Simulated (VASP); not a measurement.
# CsH5 (P-6m2) in VASP: a series of runs, part 2 of 2

VASP 6.6.1.

## (4) Relaxation of cell and atoms, PBE

INCAR

```
SYSTEM = CsH5
PREC     = Accurate       ! precision mode
ENCUT    = 600            ! plane-wave cutoff, eV
EDIFF    = 1E-7           ! SCF threshold, eV
ISMEAR   = 0              ! smearing method
SIGMA    = 0.1            ! smearing width, eV
LREAL    = .False.        ! projectors in reciprocal space
LASPH    = .True.         ! aspherical terms in the spheres
NELM     = 60             ! most SCF steps
ALGO     = Normal         ! electronic algorithm
ISIF     = 3              ! what is computed and relaxed
LWAVE    = .False.        ! write WAVECAR
LCHARG   = .False.        ! write CHGCAR
GGA      = PE             ! functional
IBRION   = 2              ! ionic algorithm
NSW      = 90             ! ionic steps
EDIFFG   = -0.04          ! ionic threshold
```

KPOINTS

```
Automatic mesh
0
Gamma
  6 6 4
  0 0 0
```

POSCAR

```
CsH5
1.0
    4.4802746000      0.0000000000      0.0000000000
   -2.2401373000      3.8800316200      0.0000000000
    0.0000000000      0.0000000000      4.6029882900
Cs H
1 5
Direct
    0.3333333300      0.6666666700      0.0000000000
    0.7424639900      0.2575360100      0.5000000000
    0.7424639900      0.4849279900      0.5000000000
    0.5150720100      0.2575360100      0.5000000000
    0.0000000000      0.0000000000      0.5000000000
    0.6666666700      0.3333333300      0.0000000000
```

The run is started by

```
$ cat potpaw_PBE.64/Cs_sv/POTCAR potpaw_PBE.64/H/POTCAR > POTCAR
$ mpirun -np 1 vasp_std > vasp.out
```

Wall time 81 s (1 thread of Intel Xeon 6975P-C (Granite Rapids), shared host); peak memory 0.23 GiB.

Results (log left out):

| Item | Value |
| --- | --- |
| Free energy | -13.7822 eV |
| Relaxed volume | 15.39 Å³/atom |
| Relaxed cell | a = 4.453 Å, b = 4.453 Å, c = 5.379 Å, α = 90.00°, β = 90.00°, γ = 120.00° |
| Space group after relaxing (to 0.05 Å) | P-6m2 (No. 187) |
| Energy gained by relaxing | 25.7 meV/atom |
| Ionic steps | 11 |
| Pressure after relaxing | 0.1 GPa |
| Band gap on the k mesh | 0.14 eV, indirect (the least direct gap lies 2.0 meV higher) |

The path:
```tsv
step	energy change (eV)	largest force (eV/Å)	pressure (GPa)	volume (Å³)
1	0.0000	0.7848	0.07	80.02
2	-0.0671	0.0389	1.39	80.08
3	-0.0673	0.1007	1.48	80.08
4	-0.0846	0.0936	1.21	81.55
5	-0.1213	0.0720	0.52	86.01
6	-0.1393	0.0312	-0.51	95.29
7	-0.1406	0.0382	-0.36	93.61
8	-0.1471	0.0657	-0.20	93.22
9	-0.1529	0.1306	0.20	92.27
10	-0.1517	0.1793	-0.13	92.47
11	-0.1541	0.0005	0.06	92.35
```

Final structure:
```
CELL_PARAMETERS angstrom
4.45263 0.00000 0.00000
-2.22631 3.85609 0.00000
0.00000 0.00000 5.37869
ATOMIC_POSITIONS crystal
Cs 0.33333 0.66667 0.00000
H 0.73862 0.26138 0.50000
H 0.73862 0.47725 0.50000
H 0.52275 0.26138 0.50000
H 0.00000 0.00000 0.50000
H 0.66667 0.33333 0.00000
```

Levels at points of the mesh, in eV from the valence-band top:
```tsv
k point	band 4	band 5	band 6	band 7	band 8	band 9	band 10	band 11
(0.00, 0.00, 0.00)	-7.58	-7.58	-2.03	-0.99	1.60	1.60	4.16	4.87
(0.50, 0.00, 0.00)	-8.09	-7.75	-3.05	-0.18	1.31	2.02	3.00	5.53
(0.00, 0.00, 0.50)	-7.57	-7.57	-1.62	-1.53	1.71	1.71	4.26	5.24
(0.50, 0.00, 0.50)	-8.21	-7.73	-2.99	-0.50	1.01	2.89	4.31	4.99
```

Caveat: the volume moved by over 15 % at a fixed basis, so the end points are rough; spin-orbit coupling is left out, which moves the levels of the heavy elements. A k mesh can miss the band edges.

## (5) Single point, PBE

This run uses another cell than the first one, of 15.67 Å³/atom, 1.175 times its volume.

INCAR

```
SYSTEM = CsH5
ALGO = Normal ; EDIFF = 1E-6
ENCUT = 520 ; GGA = PE
ISIF = 2 ; ISMEAR = 0
LASPH = .TRUE. ; LCHARG = .FALSE.
LREAL = .FALSE. ; LWAVE = .FALSE.
NBANDS = 16 ; NELM = 100
PREC = Accurate ; SIGMA = 0.1
```

KPOINTS

```
k-points
0
G
  12 12 8
  0 0 0
```

POSCAR

```
CsH5
1.0
    4.4497194877      0.0000000000      0.0000000000
   -2.2248597439      3.8535701161      0.0000000000
    0.0000000000      0.0000000000      5.4828380759
Cs H
1 5
Direct
    0.3333333333      0.6666666667      0.0000000000
    0.7388436894      0.2611563106      0.5000000000
    0.7388436894      0.4776873788      0.5000000000
    0.5223126212      0.2611563106      0.5000000000
    0.0000000000      0.0000000000      0.5000000000
    0.6666666667      0.3333333333      0.0000000000
```

Potentials or basis: VASP PAW PBE potentials, release 64 (Cs_sv, H).

The run is started by

```
$ cat potpaw_PBE.64/Cs_sv/POTCAR potpaw_PBE.64/H/POTCAR > POTCAR
$ mpirun -np 1 vasp_std > vasp.out
```

OUTCAR:

```text
SYSTEM = CsH5
   EDIFF = 1E-6
   ENCUT = 520
   GGA = PE
   ISIF = 2
   ISMEAR = 0
   LASPH = .TRUE.
   LREAL = .FALSE.
   NELM = 100
   PREC = Accurate

 ion  position               nearest neighbor table
   1  0.333  0.667  0.000-
   2  0.739  0.261  0.500-
   3  0.739  0.478  0.500-
   4  0.522  0.261  0.500-
   5  0.000  0.000  0.500-
   6  0.667  0.333  0.000-

  LATTYP: Found a hexagonal cell.
 ALAT       =     4.4497194877
[... 654 lines left out ...]
 [... further k-points ...]
[... 5 lines left out ...]
  --------------------------------------------------------------------------------------
  -------------------------------------------------------------------------------------
  Total       -0.0087579     -0.0087579     -0.0242370      0.0000000      0.0000000      0.0000000
  in kB       -0.1492476     -0.1492476     -0.4130359      0.0000000      0.0000000      0.0000000
  external PRESSURE =      -0.2371771 kB  Pullay stress =       0.0000000 kB

 VOLUME and BASIS-vectors are now :
 -----------------------------------------------------------------------------
  energy-cutoff  :      520.00
  volume of cell :       94.02
      direct lattice vectors                 reciprocal lattice vectors
     4.449719488  0.000000000  0.000000000     0.224733268  0.129749812  0.000000000
    -2.224859744  3.853570116  0.000000000     0.000000000  0.259499625  0.000000000
     0.000000000  0.000000000  5.482838076     0.000000000  0.000000000  0.182387294

 POSITION                                       TOTAL-FORCE (eV/Angst)
 -----------------------------------------------------------------------------------
     -0.00000      2.56905      0.00000         0.000000     -0.000000     -0.000000
      2.70661      1.00638      2.74142        -0.013209      0.007626      0.000000
      2.22486      1.84080      2.74142         0.000000     -0.015252      0.000000
      1.74311      1.00638      2.74142         0.013209      0.007626      0.000000
      0.00000      0.00000      2.74142         0.000000     -0.000000     -0.000000
      2.22486      1.28452      0.00000         0.000000     -0.000000     -0.000000
 -----------------------------------------------------------------------------------
    total drift:                                0.000000     -0.000000     -0.000000

  FREE ENERGIE OF THE ION-ELECTRON SYSTEM (eV)
  ---------------------------------------------------
  free  energy   TOTEN  =       -13.7882898722 eV

  energy  without entropy=      -13.7860691253  energy(sigma->0) =      -13.78717950
```

OSZICAR:

```text
N       E                     dE             d eps       ncg     rms          rms(c)
DAV:   1     0.574908135137E+02    0.57491E+02   -0.52490E+03  3040   0.692E+02
DAV:   2    -0.974450699440E+01   -0.67235E+02   -0.62148E+02  4280   0.127E+02
DAV:   3    -0.153318854577E+02   -0.55874E+01   -0.55731E+01  3784   0.395E+01
DAV:   4    -0.153850908010E+02   -0.53205E-01   -0.53202E-01  3856   0.433E+00
DAV:   5    -0.153853947687E+02   -0.30397E-03   -0.30397E-03  3768   0.331E-01    0.589E+00
DAV:   6    -0.141164576604E+02    0.12689E+01   -0.63771E-01  3888   0.404E+00    0.287E+00
DAV:   7    -0.137734461032E+02    0.34301E+00   -0.11942E+00  3968   0.433E+00    0.107E+00
DAV:   8    -0.137920366836E+02   -0.18591E-01   -0.14498E-01  3264   0.145E+00    0.487E-01
DAV:   9    -0.137880513182E+02    0.39854E-02   -0.48387E-02  4192   0.774E-01    0.154E-01
DAV:  10    -0.137880531935E+02   -0.18753E-05   -0.21057E-03  3472   0.224E-01    0.111E-01
DAV:  11    -0.137884734301E+02   -0.42024E-03   -0.32908E-03  3512   0.182E-01    0.813E-02
DAV:  12    -0.137883078704E+02    0.16556E-03   -0.47680E-04  3568   0.673E-02    0.345E-02
DAV:  13    -0.137882994506E+02    0.84199E-05   -0.31368E-04  3792   0.470E-02    0.176E-02
DAV:  14    -0.137882897308E+02    0.97197E-05   -0.68163E-05  3824   0.226E-02    0.181E-03
DAV:  15    -0.137882898722E+02   -0.14140E-06   -0.22415E-06  3360   0.620E-03
   1 F= -.13788290E+02 E0= -.13787179E+02  d E =-.222075E-02
```

It took 75 s on 1 thread of Intel Xeon 6975P-C (Granite Rapids), shared host; peak memory 0.29 GiB.

What came out:

```
Free energy   : -13.7883 eV
Pressure      : 0.0 GPa
Largest force : 0.015 eV/Å
```

Forces on the atoms (eV/Å):
```
Cs   0.000  0.000  0.000
H   -0.013  0.008  0.000
H    0.000 -0.015  0.000
H    0.013  0.008  0.000
H    0.000  0.000  0.000
H    0.000  0.000  0.000
```

Caveat: spin-orbit coupling is left out, which moves the levels of the heavy elements.

## (6) Single point, PBE

This run uses another cell than the first one, of 15.67 Å³/atom, 1.175 times its volume.

INCAR

```
SYSTEM = CsH5
ALGO = Normal
EDIFF = 1E-7
ENCUT = 520
GGA = PE
ISIF = 2
ISMEAR = 0
LASPH = .TRUE.
LCHARG = .FALSE.
LREAL = .FALSE.
LWAVE = .FALSE.
NBANDS = 16
NELM = 80
PREC = Accurate
SIGMA = 0.01
```

KPOINTS is that of step 5.

POSCAR is that of step 5.

Potentials or basis: VASP PAW PBE potentials, release 64 (Cs_sv, H).

The run is started by

```
$ cat potpaw_PBE.64/Cs_sv/POTCAR potpaw_PBE.64/H/POTCAR > POTCAR
$ mpirun -np 1 vasp_std > vasp.out
```

OUTCAR:

```text
SYSTEM = CsH5
   EDIFF = 1E-7
   ENCUT = 520
   GGA = PE
   ISIF = 2
   ISMEAR = 0
   LASPH = .TRUE.
   LREAL = .FALSE.
   NELM = 80
   PREC = Accurate

 ion  position               nearest neighbor table
   1  0.333  0.667  0.000-
   2  0.739  0.261  0.500-
   3  0.739  0.478  0.500-
   4  0.522  0.261  0.500-
   5  0.000  0.000  0.500-
   6  0.667  0.333  0.000-

  LATTYP: Found a hexagonal cell.
 ALAT       =     4.4497194877
[... 654 lines left out ...]
 [... further k-points ...]
[... 5 lines left out ...]
  --------------------------------------------------------------------------------------
  -------------------------------------------------------------------------------------
  Total       -0.0085029     -0.0085029     -0.0254510      0.0000000     -0.0000000     -0.0000000
  in kB       -0.1449033     -0.1449033     -0.4337253      0.0000000     -0.0000000     -0.0000000
  external PRESSURE =      -0.2411773 kB  Pullay stress =       0.0000000 kB

 VOLUME and BASIS-vectors are now :
 -----------------------------------------------------------------------------
  energy-cutoff  :      520.00
  volume of cell :       94.02
      direct lattice vectors                 reciprocal lattice vectors
     4.449719488  0.000000000  0.000000000     0.224733268  0.129749812  0.000000000
    -2.224859744  3.853570116  0.000000000     0.000000000  0.259499625  0.000000000
     0.000000000  0.000000000  5.482838076     0.000000000  0.000000000  0.182387294

 POSITION                                       TOTAL-FORCE (eV/Angst)
 -----------------------------------------------------------------------------------
     -0.00000      2.56905      0.00000        -0.000000     -0.000000      0.000000
      2.70661      1.00638      2.74142        -0.014052      0.008113     -0.000000
      2.22486      1.84080      2.74142         0.000000     -0.016226      0.000000
      1.74311      1.00638      2.74142         0.014052      0.008113     -0.000000
      0.00000      0.00000      2.74142        -0.000000     -0.000000      0.000000
      2.22486      1.28452      0.00000        -0.000000     -0.000000      0.000000
 -----------------------------------------------------------------------------------
    total drift:                                0.000000     -0.000000     -0.000000

  FREE ENERGIE OF THE ION-ELECTRON SYSTEM (eV)
  ---------------------------------------------------
  free  energy   TOTEN  =       -13.7874444684 eV

  energy  without entropy=      -13.7874332740  energy(sigma->0) =      -13.78743887
```

OSZICAR:

```text
N       E                     dE             d eps       ncg     rms          rms(c)
DAV:   1     0.574926435772E+02    0.57493E+02   -0.52490E+03  3040   0.692E+02
DAV:   2    -0.974450699440E+01   -0.67237E+02   -0.62152E+02  4280   0.127E+02
DAV:   3    -0.153318854577E+02   -0.55874E+01   -0.55731E+01  3784   0.395E+01
DAV:   4    -0.153850908011E+02   -0.53205E-01   -0.53202E-01  3856   0.433E+00
DAV:   5    -0.153853947687E+02   -0.30397E-03   -0.30397E-03  3768   0.331E-01    0.589E+00
DAV:   6    -0.141164576605E+02    0.12689E+01   -0.63771E-01  3888   0.404E+00    0.287E+00
DAV:   7    -0.137726231221E+02    0.34383E+00   -0.11942E+00  3968   0.433E+00    0.106E+00
DAV:   8    -0.137916299883E+02   -0.19007E-01   -0.16016E-01  3272   0.145E+00    0.487E-01
DAV:   9    -0.137873028719E+02    0.43271E-02   -0.56381E-02  4192   0.778E-01    0.160E-01
DAV:  10    -0.137872319200E+02    0.70952E-04   -0.23243E-03  3464   0.226E-01    0.114E-01
DAV:  11    -0.137876743808E+02   -0.44246E-03   -0.44495E-03  3568   0.185E-01    0.960E-02
DAV:  12    -0.137874633792E+02    0.21100E-03   -0.94295E-04  3584   0.692E-02    0.383E-02
DAV:  13    -0.137874603493E+02    0.30300E-05   -0.38672E-04  3752   0.490E-02    0.206E-02
DAV:  14    -0.137874443500E+02    0.15999E-04   -0.11041E-04  3904   0.249E-02    0.232E-03
DAV:  15    -0.137874445916E+02   -0.24159E-06   -0.26205E-06  3624   0.620E-03    0.171E-03
DAV:  16    -0.137874444332E+02    0.15845E-06   -0.78885E-07  3504   0.295E-03    0.838E-04
DAV:  17    -0.137874444684E+02   -0.35274E-07   -0.76040E-08  2320   0.950E-04
   1 F= -.13787444E+02 E0= -.13787439E+02  d E =-.111944E-04
```

stdout:

```text
POSCAR found type information on POSCAR CsH
 POSCAR found :  2 types and       6 ions
 scaLAPACK will be used
 LDA part: xc-table for (Slater+PW92), standard interpolation
 POSCAR, INCAR and KPOINTS ok, starting setup
 FFT: planning ... GRIDC
 FFT: planning ... GRID_SOFT
 FFT: planning ... GRID
 WAVECAR not read
 entering main loop
```

Wall time 69 s (1 thread of Intel Xeon 6975P-C (Granite Rapids), shared host); peak memory 0.29 GiB.

What came out:

```
Free energy            : -13.7874 eV
Pressure               : 0.0 GPa
Largest force          : 0.016 eV/Å
Band gap on the k mesh : 0.02 eV, direct
```

Forces in eV/Å, atoms in the order of the input:
```
Cs   0.000  0.000  0.000
H   -0.014  0.008  0.000
H    0.000 -0.016  0.000
H    0.014  0.008  0.000
H    0.000  0.000  0.000
H    0.000  0.000  0.000
```

Levels at points of the mesh, in eV from the valence-band top:
| k point | band 5 | band 6 | band 7 | band 8 | band 9 | band 10 |
| --- | --- | --- | --- | --- | --- | --- |
| (0.00, 0.00, 0.00) | -7.65 | -2.11 | -1.09 | 1.52 | 1.52 | 3.96 |
| (0.50, 0.00, 0.00) | -7.82 | -3.14 | -0.27 | 1.20 | 1.95 | 2.87 |
| (0.00, 0.00, 0.50) | -7.64 | -1.68 | -1.63 | 1.61 | 1.61 | 3.99 |
| (0.50, 0.00, 0.50) | -7.81 | -3.09 | -0.55 | 0.93 | 2.75 | 4.21 |

Caveat: spin-orbit coupling is left out, which moves the levels of the heavy elements.

## (7) Summary

```tsv
task	cell	k mesh	cutoff (eV)	smearing	gap on the mesh (eV)	pressure (GPa)	largest force (eV/Å)
single point	a = 4.480, b = 4.480, c = 4.603 Å, angles 90.0, 90.0, 120.0°, 6 atoms	6 × 6 × 4	520	gaussian 0.1 eV	0.20	0.0	0.78
single point	a = 4.472, b = 4.472, c = 5.298 Å, angles 90.0, 90.0, 120.0°, 6 atoms	6 × 6 × 4	520	gaussian 0.1 eV	0.12	0.0	-
relaxation of cell and atoms	relaxed from a = 4.480, b = 4.480, c = 4.603 Å, angles 90.0, 90.0, 120.0°, 6 atoms	6 × 6 × 4	600	gaussian 0.1 eV	0.14	0.1	-
single point	a = 4.450, b = 4.450, c = 5.483 Å, angles 90.0, 90.0, 120.0°, 6 atoms	12 × 12 × 8	520	gaussian 0.1 eV	-	0.0	0.02
single point	a = 4.450, b = 4.450, c = 5.483 Å, angles 90.0, 90.0, 120.0°, 6 atoms	12 × 12 × 8	520	gaussian 0.01 eV	0.02	0.0	0.02
```

Alike in all rows: level PBE; potentials or basis VASP PAW PBE potentials, release 64 (Cs_sv, H); no spin polarisation.

Caveats: spin-orbit coupling is left out, which moves the levels of the heavy elements; the volume moved by over 15 % at a fixed basis, so the end points are rough (some runs).

Absolute energies hang on the potentials; compare differences alone.
